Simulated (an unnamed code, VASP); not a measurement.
## One calculation of CdS, two programs

File POSCAR:

```
CdS
1.0
    4.1500000000      0.0000000000      0.0000000000
   -2.0750000000      3.5940054257      0.0000000000
    0.0000000000      0.0000000000      6.7370000000
Cd S
2 2
Direct
    0.6666666667      0.3333333333      0.5000000000
    0.3333333333      0.6666666667      0.0000000000
    0.6666666667      0.3333333333      0.8750000000
    0.3333333333      0.6666666667      0.3750000000
```

Contents of INCAR.step1:

```
SYSTEM = CdS
PREC     = Accurate       ! precision mode
ENCUT    = 520            ! plane-wave cutoff, eV
ISMEAR   = 0              ! smearing method
SIGMA    = 0.1            ! smearing width, eV
LREAL    = .False.        ! projectors in reciprocal space
LASPH    = .True.         ! aspherical terms in the spheres
NELM     = 80             ! most SCF steps
NBANDS   = 26             ! bands
GGA      = PE             ! functional
ALGO     = Normal         ! electronic algorithm
EDIFF    = 1E-4           ! SCF threshold, eV
LWAVE    = .True.         ! write WAVECAR
LCHARG   = .False.        ! write CHGCAR
```

Contents of INCAR.step2:

```
SYSTEM = CdS
PREC     = Accurate       ! precision mode
ENCUT    = 520            ! plane-wave cutoff, eV
EDIFF    = 1E-7           ! SCF threshold, eV
ISMEAR   = 0              ! smearing method
SIGMA    = 0.1            ! smearing width, eV
LREAL    = .False.        ! projectors in reciprocal space
LASPH    = .True.         ! aspherical terms in the spheres
NELM     = 80             ! most SCF steps
ALGO     = Normal         ! electronic algorithm
ISIF     = 2              ! what is computed and relaxed
LWAVE    = .False.        ! write WAVECAR
LCHARG   = .False.        ! write CHGCAR
METAGGA  = R2SCAN         ! meta-GGA
LMIXTAU  = .True.       
IVDW     = 12             ! dispersion correction
VDW_S6   = 1.0          
VDW_S8   = 0.78981345   
VDW_A1   = 0.49484001   
VDW_A2   = 5.73083694   
NBANDS   = 26             ! bands
ISTART   = 1
```

The input KPOINTS:

```
Automatic mesh
0
Gamma
  7 7 4
  0 0 0
```

File input.yaml:

```yaml
crystal:
  lattice:
    - [4.15, 0.0, 0.0]
    - [-2.075, 3.5940054257, 0.0]
    - [0.0, 0.0, 6.737]
  atoms:
    - { symbol: Cd, position: [0.6666666667, 0.3333333333, 0.5] }
    - { symbol: Cd, position: [0.3333333333, 0.6666666667, 0.0] }
    - { symbol: S, position: [0.6666666667, 0.3333333333, 0.875] }
    - { symbol: S, position: [0.3333333333, 0.6666666667, 0.375] }
hamiltonian:
  xc: r2scan
  pseudopotentials: { kind: paw }
  dispersion: d3bj
kpoints:
  mp_grid: { grid: [7, 7, 4] }
scf:
  occupations: { method: gaussian, width: 0.1 }
  n_extra_bands: 16
output:
  eigenvalues: true
  optics: { e_range: [0, 14], sigma: 0.05, nscf_kmesh: { grid: [10, 10, 6] } }
```

Alike in both runs: functional r2SCAN; dispersion D3(BJ); k mesh 7 × 7 × 4; occupations gaussian, width 0.1 eV; no spin polarisation.

```csv
,VASP,unnamed code
version,VASP 6.6.1,unnamed code
potentials or method,"VASP PAW PBE potentials, release 64 (Cd, S)",unnamed-code PAW
plane-wave cutoff (eV),520,500
valence electrons in the cell,36,52
task,single point,optical spectrum
```

VASP gave:

* gap on the k mesh at the Fermi level (eV): 1.65
* least direct gap on the mesh (eV): 1.65

Task: Estimate the unnamed code's values.

Result: gap on the k mesh at the Fermi level (eV): 1.66; least direct gap on the mesh (eV): 1.66.

VASP's potentials were made for PBE, not for r2SCAN. VASP's potentials hold 36 valence electrons a cell and the unnamed code's 52, so a difference there can come from the potentials and not from the codes.

Noted on the unnamed code's run: odd divisions of the mesh miss points on the zone boundary, where band edges often lie, so the gap on the mesh can be too wide.

Time and hardware:

|  | VASP | unnamed code |
| --- | --- | --- |
| wall time | not given | 7.6 min |
| run on | 1 core | 2 threads |
| processor | Intel Xeon Platinum 8488C (Sapphire Rapids) | Intel Xeon at 2.5 GHz (Skylake/Cascade Lake) |
| launch command | `mpirun -np 1 vasp_std > vasp.out` | `dft run input.yaml --threads 2 --pin off --max-ram 5632MiB --backend cpu --events-out ev --progress --plain --runs-dir out` |

Each run was timed once on a shared host, so it is rough. A run may also have computed things that aren't shown. The unnamed code was a development build. These times show the scale of the cost.
